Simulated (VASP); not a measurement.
Input of a VASP 6.6.1 run:

POSCAR

```
Fe
1.0
    0.0000000000      1.6594987677      1.6594987677
    1.6594987677      0.0000000000      1.6594987677
    1.6594987677      1.6594987677      0.0000000000
Fe
1
Direct
    0.0000000000      0.0000000000      0.0000000000
```

Contents of INCAR.step1:

```
ALGO = Normal ; EDIFF = 1E-4
ENCUT = 520 ; GGA = PE
ISMEAR = -1 ; LASPH = True
LCHARG = False ; LREAL = False
LWAVE = True ; NBANDS = 10
NELM = 60 ; PREC = Accurate
SIGMA = 0.1
```

Contents of INCAR.step2:

```
ALGO = Normal ; EDIFF = 1E-6
ENCUT = 520 ; ISIF = 2
ISMEAR = -1 ; ISTART = 1
LASPH = True ; LCHARG = False
LMIXTAU = True ; LREAL = False
LWAVE = False ; METAGGA = R2SCAN
NBANDS = 10 ; NELM = 60
PREC = Accurate ; SIGMA = 0.1
```

Contents of KPOINTS:

```
k-points
0
Gamma
  18 18 18
```

Potentials or basis: VASP PAW PBE potentials, release 64 (Fe).

The run is started by

```bash
$ cat potpaw_PBE.64/Fe/POTCAR > POTCAR
$ cp INCAR.step1 INCAR
$ mpirun -np 1 vasp_std > vasp.out
$ cp INCAR.step2 INCAR
$ mpirun -np 1 vasp_std > vasp.out
```

Problem. Predict the band gap on the k mesh.

Solution. Zero (band 4 reaches 9.56 eV, above the bottom of band 5 at 7.13 eV).

Problem. What does it give for the pressure?

Solution. 32.3 GPa.

Caveat: the PAW data sets were made with another functional, which shifts forces and pressure a little; the run has no spin polarisation. Spin polarisation is off, so any magnetic state and its effect on volume and gap are missing.

Time and hardware: the r2SCAN single point behind this took 36 s of wall time on one MPI rank of Intel Xeon Platinum 8488C (Sapphire Rapids). The host was shared with other jobs, which can slow a run.
